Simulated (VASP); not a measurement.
A run of VASP 6.6.1 is set up as follows.

File INCAR:

```
  PREC = Accurate
  ENCUT = 520
  EDIFF = 1E-6
  ISMEAR = 0
  SIGMA = 0.1
  LREAL = F
  LASPH = T
  NELM = 80
  ALGO = Fast
  ISIF = 2
  LWAVE = F
  LCHARG = T
  GGA = PE
  LELF = T
  LVHAR = T
  NBANDS = 20
```

The input KPOINTS:

```
regular mesh
0
Gamma
  6 6 6
```

File POSCAR:

```
Si2As2O
1.0
   -2.5764993631      2.5764993631      3.2417301289
    2.5764993631     -2.5764993631      3.2417301289
    2.5764993631      2.5764993631     -3.2417301289
Si As O
2 2 1
Direct
    0.2500000000      0.7500000000      0.5000000000
    0.7500000000      0.2500000000      0.5000000000
    0.2932722885      0.2932722885      0.0000000000
    0.7067277115      0.7067277115      0.0000000000
    0.0000000000      0.0000000000      0.0000000000
```

Potentials or basis: VASP PAW PBE potentials, release 64 (Si, As, O).

The run is started by

```bash
$ cat potpaw_PBE.64/Si/POTCAR potpaw_PBE.64/As/POTCAR potpaw_PBE.64/O/POTCAR > POTCAR
$ mpirun -np 1 vasp_std > vasp.out
```

Question: What does it give for the pressure?

Answer: 0.3 GPa.

Question: What does it give for the band gap on the k mesh?

Answer: Zero (bands 12 and 13 overlap by 2.37 eV).

Question: What does it give for the largest force?

Answer: 0.027 eV/Å.

Forces on the atoms (eV/Å):
```
Si   0.000  0.000  0.000
Si   0.000  0.000  0.000
As   0.000  0.000  0.027
As   0.000  0.000 -0.027
O    0.000  0.000  0.000
```

Time and hardware: the PBE single point behind this (5 atoms in its input) took 1.8 min of wall time on one MPI rank of virtual AMD Turin. The host was shared with other jobs, which can slow a run.
